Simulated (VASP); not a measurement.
# CrTe2 in VASP: relaxation of cell and atoms with PBE

Aim: the relaxation of cell and atoms of CrTe2 with PBE.

Program: VASP 6.6.1. These are calculated values, not measurements. Logs are shortened: lines on timing, memory, paths and dates and some standing lists are left out, and cuts for length are marked.

## 1. The cell of the first run

The cell holds a slab with vacuum, 12 atoms: a = 3.863 Å, b = 3.863 Å, c = 39.672 Å, α = 90.00°, β = 90.00°, γ = 120.00°.

## 2. Relaxation of cell and atoms, PBE, collinear spin, ferromagnetic start

Contents of INCAR:

```
SYSTEM = CrTe2
ALGO = Normal
AMIX = 0.2
AMIX_MAG = 0.8
BMIX = 1E-4
BMIX_MAG = 1E-4
EDIFF = 1E-6
EDIFFG = -0.01
ENCUT = 600
GGA = PE
IBRION = 2
ISIF = 3
ISMEAR = 0
ISPIN = 2
KPAR = 4
LASPH = .TRUE.
LATTICE_CONSTRAINTS = .TRUE. .TRUE. .FALSE.
LCHARG = .FALSE.
LMAXMIX = 4
LORBIT = 11
LREAL = .FALSE.
LWAVE = .FALSE.
MAGMOM = 0 0 0 0 0 0 0 0 3 3 3 3
NELM = 150
NSW = 90
PREC = Accurate
SIGMA = 0.03
```

Contents of KPOINTS:

```
k-points
0
G
  9 9 1
  0 0 0
```

Contents of POSCAR:

```
CrTe2
1.0
    3.8632595900      0.0000000000      0.0000000000
   -1.9316297900      3.3456809500      0.0000000000
    0.0000000000      0.0000000000     39.6720939700
Te Cr
8 4
Direct
    0.3333333300      0.6666666600      0.2268597200
    0.6666666700      0.3333333400      0.3043306500
    0.3333333300      0.6666666600      0.3831295900
    0.6666666700      0.3333333400      0.4606005300
    0.3333333300      0.6666666600      0.5393994700
    0.6666666700      0.3333333400      0.6168704100
    0.3333333300      0.6666666600      0.6956693500
    0.6666666700      0.3333333400      0.7731402800
    0.0000000000      0.0000000000      0.2655951900
    0.0000000000      0.0000000000      0.4218650600
    0.0000000000      0.0000000000      0.5781349400
    0.0000000000      0.0000000000      0.7344048100
```

Potentials or basis: VASP PAW PBE potentials, release 64 (Te, Cr_pv).

Started as:

```bash
cat potpaw_PBE.64/Te/POTCAR potpaw_PBE.64/Cr_pv/POTCAR > POTCAR
mpirun -np 4 vasp_std > vasp.out
```

OUTCAR:

```text
SYSTEM = CrTe2
   AMIX = 0.2
   AMIX_MAG = 0.8
   EDIFF = 1E-6
   EDIFFG = -0.01
   ENCUT = 600
   GGA = PE
   IBRION = 2
   ISIF = 3
   ISMEAR = 0
   ISPIN = 2
   LASPH = .TRUE.
   LORBIT = 11
   LREAL = .FALSE.
   NELM = 150
   NSW = 90
   PREC = Accurate

 ion  position               nearest neighbor table
   1  0.333  0.667  0.227-   9 2.71   9 2.71   9 2.71
   2  0.667  0.333  0.304-   9 2.71   9 2.71   9 2.71
   3  0.333  0.667  0.383-  10 2.71  10 2.71  10 2.71
   4  0.667  0.333  0.461-  10 2.71  10 2.71  10 2.71
   5  0.333  0.667  0.539-  11 2.71  11 2.71  11 2.71
   6  0.667  0.333  0.617-  11 2.71  11 2.71  11 2.71
   7  0.333  0.667  0.696-  12 2.71  12 2.71  12 2.71
   8  0.667  0.333  0.773-  12 2.71  12 2.71  12 2.71
   9  0.000  0.000  0.266-   2 2.71   2 2.71   2 2.71   1 2.71   1 2.71   1 2.71
  10  0.000  0.000  0.422-   3 2.71   4 2.71   4 2.71   3 2.71   4 2.71   3 2.71
  11  0.000  0.000  0.578-   5 2.71   6 2.71   6 2.71   5 2.71   6 2.71   5 2.71
  12  0.000  0.000  0.734-   7 2.71   7 2.71   7 2.71   8 2.71   8 2.71   8 2.71

  LATTYP: Found a hexagonal cell.
 ALAT       =     3.8632595900
 C/A-ratio  =    10.2690727987

  Lattice vectors:

 A1 = (   3.8632595900,   0.0000000000,   0.0000000000)
 A2 = (  -1.9316297900,   3.3456809500,   0.0000000000)
 A3 = (   0.0000000000,   0.0000000000,  39.6720939700)

Analysis of symmetry for initial positions (statically):
=====================================================================
 Subroutine PRICEL returns:
 Original cell was already a primitive cell.

 Routine SETGRP: Setting up the symmetry group for a
 hexagonal supercell.

 Subroutine GETGRP returns: Found 12 space group operations
 (whereof 12 operations were pure point group operations)
 out of a pool of 24 trial point group operations.

The static configuration has the point symmetry D_3d.

Analysis of symmetry for dynamics (positions and initial velocities):
=====================================================================
 Subroutine PRICEL returns:
 Original cell was already a primitive cell.

 Routine SETGRP: Setting up the symmetry group for a
 hexagonal supercell.

 Subroutine GETGRP returns: Found 12 space group operations
 (whereof 12 operations were pure point group operations)
 out of a pool of 24 trial point group operations.

The dynamic configuration has the point symmetry D_3d.

Analysis of structural, dynamic, and magnetic symmetry:
=====================================================================
 Subroutine PRICEL returns:
 Original cell was already a primitive cell.

 Routine SETGRP: Setting up the symmetry group for a
 hexagonal supercell.

 Subroutine GETGRP returns: Found 12 space group operations
 (whereof 12 operations were pure point group operations)
 out of a pool of 24 trial point group operations.

The overall configuration has the point symmetry D_3d.

 Subroutine INISYM returns: Found 12 space group operations
 (whereof 12 operations are pure point group operations),
 and found     1 'primitive' translations

----------------------------------------------------------------------------------------

                                     Primitive cell

  volume of cell :     512.7711

  direct lattice vectors                    reciprocal lattice vectors
     3.863259590  0.000000000  0.000000000     0.258848772  0.149446408  0.000000000
    -1.931629790  3.345680950  0.000000000     0.000000000  0.298892816  0.000000000
     0.000000000  0.000000000 39.672093970     0.000000000  0.000000000  0.025206635

  length of vectors
     3.863259590  3.863259591 39.672093970     0.298892816  0.298892816  0.025206635

  position of ions in fractional coordinates (direct lattice)
     0.333333330  0.666666660  0.226859720
     0.666666670  0.333333340  0.304330650
     0.333333330  0.666666660  0.383129590
     0.666666670  0.333333340  0.460600530
     0.333333330  0.666666660  0.539399470
     0.666666670  0.333333340  0.616870410
     0.333333330  0.666666660  0.695669350
[... 85 lines left out ...]
   ISIF   =      3    stress and relaxation
   ISYM   =      2    0-nonsym 1-usesym 2-fastsym
   POTIM  = 0.5000    time-step for ionic-motion
   TEBEG  =    0.0;   TEEND  =   0.0 temperature during run
   PSTRESS=    0.0 pullay stress
   NELECT =      96.0000    total number of electrons
   NUPDOWN=      -1.0000    fix difference up-down
   EMIN   =  10.00;   EMAX   =-10.00  energy-range for DOS
   EFERMI =   0.00;   METHOD = LEGACY
   ISMEAR =     0;   SIGMA  =   0.03  broadening in eV -4-tet -1-fermi 0-gaus
   EFERMI_NEDOS =   21; number of points for ismear=-14 and -15
   IALGO  =     38    algorithm
   IMIX   =      4    mixing-type and parameters
     AMIX     =   0.20;   BMIX     =  0.00
     AMIX_MAG =   0.80;   BMIX_MAG =  0.00
  volume/ion in A,a.u.               =      42.73       288.36
  Fermi-wavevector in a.u.,A,eV,Ry     =   0.936535  1.769795 11.933643  0.877098
  Thomas-Fermi vector in A             =   2.063554
   LORBIT       =     11    0 simple, 1 ext, 2 COOP (PROOUT), +10 PAW based schemes
   GGA     = PE    functional components
   LHFCALC =     F    Hartree Fock is set to
   AEXX    =    0.0000 exact exchange contribution
   IVDW    =     0    specifies the selected vdW correction
   LEPSILON=     F    determine dielectric tensor
   LRPA    =     F    only Hartree local field effects (RPA)
 conjugate gradient relaxation of ions
 spin polarized calculation
 Gauss-broadening in eV      SIGMA  =   0.03
  energy-cutoff  :      600.00
  volume of cell :      512.77
 maximum number of plane-waves:     17193
 NGX is ok and might be reduce to    32
   NGX = 15   NGY = 15   NGZ =159

--------------------------------------- Ionic step        1  -------------------------------------------

 number of electron      96.0000000 magnetization      12.0000000

 number of electron      96.0000043 magnetization       9.7267959

 Free energy of the ion-electron system (eV)
  ---------------------------------------------------
  ext. energy  EPLUGINS =         0.00000000
  ---------------------------------------------------
  free energy    TOTEN  =       -65.39531305 eV

  energy without entropy =      -65.39162246  energy(sigma->0) =      -65.39346775

------------------------ aborting loop because EDIFF is reached ----------------------------------------

  FORCE on cell =-STRESS in cart. coord.  units (eV):
  Direction    XX          YY          ZZ          XY          YZ          ZX
  --------------------------------------------------------------------------------------
  -------------------------------------------------------------------------------------
  Total       -2.0692176     -2.0692176     -0.5187420     -0.0000000      0.0000000      0.0000000
  in kB       -6.4653673     -6.4653673     -1.6208337     -0.0000000      0.0000000      0.0000000
  external PRESSURE =      -4.8505227 kB  Pullay stress =       0.0000000 kB
[... 119 lines left out ...]
  FREE ENERGIE OF THE ION-ELECTRON SYSTEM (eV)
  ---------------------------------------------------
  free  energy   TOTEN  =       -65.4127265230 eV

  energy  without entropy=      -65.4088652255  energy(sigma->0) =      -65.41079587

[... ionic steps 4 to 7 ...]

--------------------------------------- Ionic step        8  -------------------------------------------

 number of electron      96.0000033 magnetization       9.5696467

------------------------ aborting loop because EDIFF is reached ----------------------------------------
[... 87 lines left out ...]
--------------------------------------- Ionic step       10  -------------------------------------------

 number of electron      96.0000032 magnetization       9.5681731

 Free energy of the ion-electron system (eV)
  ---------------------------------------------------
  ext. energy  EPLUGINS =         0.00000000
  ---------------------------------------------------
  free energy    TOTEN  =       -65.42790237 eV

  energy without entropy =      -65.42471825  energy(sigma->0) =      -65.42631031

 E-fermi :   2.0904     XC(G=0):  -6.4975

 val. band max:        2.0710609991   @ k =   0.3333   0.1111   0.0000
 cond. band min:       2.0909481619   @ k =   0.0000   0.0000   0.0000
 fundamental gap:      0.0198871628
 Fermi energy:         2.0904252236

 spin component 1

 k-point     1 :       0.0000    0.0000    0.0000
  band No.  band energies     occupation
      1     -41.7071      1.00000
      2     -41.7071      1.00000
      3     -41.7027      1.00000
      4     -41.7027      1.00000
      5     -41.7027      1.00000
      6     -41.7027      1.00000
[... 745 lines left out ...]
     59       3.4943      0.00000
     60       3.4943      0.00000
 Fermi energy:         2.0904252236

 spin component 2

 k-point     1 :       0.0000    0.0000    0.0000
  band No.  band energies     occupation
      1     -39.0132      1.00000
      2     -39.0132      1.00000
      3     -38.9517      1.00000
      4     -38.9517      1.00000
      5     -38.9517      1.00000
      6     -38.9517      1.00000
[... 745 lines left out ...]
     59       4.7287      0.00000
     60       4.7287      0.00000
 [bands above 60 left out]

------------------------ aborting loop because EDIFF is reached ----------------------------------------

  FORCE on cell =-STRESS in cart. coord.  units (eV):
  Direction    XX          YY          ZZ          XY          YZ          ZX
  --------------------------------------------------------------------------------------
  -------------------------------------------------------------------------------------
  Total        0.0531910      0.0531910      0.2403436      0.0000000      0.0000000      0.0000000
  in kB        0.1710003      0.1710003      0.7726650      0.0000000      0.0000000      0.0000000
  external PRESSURE =       0.3715552 kB  Pullay stress =       0.0000000 kB
[... 27 lines left out ...]
  FREE ENERGIE OF THE ION-ELECTRON SYSTEM (eV)
  ---------------------------------------------------
  free  energy   TOTEN  =       -65.4279023738 eV

  energy  without entropy=      -65.4247182503  energy(sigma->0) =      -65.42631031

 reached required accuracy - stopping structural energy minimisation

 total charge

# of ion       s       p       d       tot
------------------------------------------
    1        1.384   1.964   0.034   3.382
    2        1.386   1.952   0.039   3.377
    3        1.387   1.950   0.040   3.378
    4        1.386   1.954   0.040   3.381
    5        1.386   1.954   0.040   3.381
    6        1.387   1.950   0.040   3.378
    7        1.386   1.952   0.039   3.377
    8        1.384   1.964   0.034   3.382
    9        0.282   6.233   4.132  10.647
   10        0.283   6.236   4.148  10.667
   11        0.283   6.236   4.148  10.667
   12        0.282   6.233   4.132  10.647
--------------------------------------------------
tot         12.218  40.578  16.868  69.664

 magnetization (x)

# of ion       s       p       d       tot
------------------------------------------
    1       -0.005  -0.184   0.006  -0.184
    2       -0.006  -0.194   0.006  -0.194
    3       -0.005  -0.180   0.006  -0.179
    4       -0.005  -0.177   0.006  -0.176
    5       -0.005  -0.177   0.006  -0.176
    6       -0.005  -0.180   0.006  -0.179
    7       -0.006  -0.194   0.006  -0.194
    8       -0.005  -0.184   0.006  -0.184
    9        0.044   0.023   2.677   2.744
   10        0.044   0.023   2.667   2.735
   11        0.044   0.023   2.667   2.735
   12        0.044   0.023   2.677   2.744
--------------------------------------------------
tot          0.135  -1.380  10.737   9.492
```

Wall time 48 min (4 MPI ranks of Intel Xeon 6975P-C (Granite Rapids), shared host); peak memory 1.4 GiB.

What came out:

- Free energy: -65.4279 eV
- Relaxed cell: a = 3.809 Å, b = 3.809 Å, c = 39.672 Å, α = 90.00°, β = 90.00°, γ = 120.00°
- Space group after relaxing (to 0.1 Å): P-3m1 (No. 164)
- Energy gained by relaxing: 2.7 meV/atom
- Ionic steps: 10
- Largest force after relaxing: 0.008 eV/Å
- Net moment: 9.57 μB per cell
- Site moments: Te -0.18, -0.19 (each value once); Cr +2.74, +2.73 (each value once) μB
- Valence electrons inside the program's atomic spheres: Te 3.38; Cr 10.65, 10.67 (each value once)

Forces on the atoms (eV/Å):
```
Te   0.000  0.000 -0.006
Te   0.000  0.000 -0.002
Te   0.000  0.000 -0.008
Te   0.000  0.000 -0.001
Te   0.000  0.000  0.001
Te   0.000  0.000  0.008
Te   0.000  0.000  0.002
Te   0.000  0.000  0.006
Cr   0.000  0.000 -0.004
Cr   0.000  0.000 -0.002
Cr   0.000  0.000  0.002
Cr   0.000  0.000  0.004
```

Step by step:
```csv
step,energy change (eV),largest force (eV/Å),pressure (GPa),volume (Å³)
1,0.0000,0.0623,-0.49,512.77
2,-0.0174,0.1583,0.12,504.28
3,-0.0174,0.1583,0.12,504.32
4,-0.0228,0.1264,0.09,503.08
5,-0.0318,0.0609,0.03,499.36
6,-0.0319,0.0696,0.03,498.60
7,-0.0319,0.0679,0.03,498.74
8,-0.0326,0.0104,0.01,498.74
9,-0.0326,0.0104,0.00,498.74
10,-0.0326,0.0075,0.04,498.37
```

Final structure:
```yaml
crystal:
  lattice:
    - [3.80862, 0.00000, 0.00000]
    - [-1.90431, 3.29836, 0.00000]
    - [0.00000, 0.00000, 39.67209]
  atoms:
    - { symbol: Te, position: [0.33333, 0.66667, 0.22602] }
    - { symbol: Te, position: [0.66667, 0.33333, 0.30532] }
    - { symbol: Te, position: [0.33333, 0.66667, 0.38252] }
    - { symbol: Te, position: [0.66667, 0.33333, 0.46095] }
    - { symbol: Te, position: [0.33333, 0.66667, 0.53905] }
    - { symbol: Te, position: [0.66667, 0.33333, 0.61748] }
    - { symbol: Te, position: [0.33333, 0.66667, 0.69468] }
    - { symbol: Te, position: [0.66667, 0.33333, 0.77398] }
    - { symbol: Cr, position: [0.00000, 0.00000, 0.26568] }
    - { symbol: Cr, position: [0.00000, 0.00000, 0.42179] }
    - { symbol: Cr, position: [0.00000, 0.00000, 0.57821] }
    - { symbol: Cr, position: [0.00000, 0.00000, 0.73432] }
```

Levels at points of the mesh, in eV from the Fermi level:
Spin up:
| k point | band 51 | band 52 | band 53 | band 54 | band 55 | band 56 |
| --- | --- | --- | --- | --- | --- | --- |
| (0.00, 0.00, 0.00) | 1.04 | 1.11 | 1.20 | 1.20 | 1.23 | 1.23 |
Spin down:
| k point | band 41 | band 42 | band 43 | band 44 | band 45 | band 46 | band 47 | band 48 |
| --- | --- | --- | --- | --- | --- | --- | --- | --- |
| (0.00, 0.00, 0.00) | 1.01 | 1.01 | 1.05 | 1.05 | 1.30 | 1.30 | 1.30 | 1.30 |

Caveat: spin-orbit coupling is left out, which moves the levels of the heavy elements; only a ferromagnetic start was run, and an antiferromagnetic order may lie lower in energy.
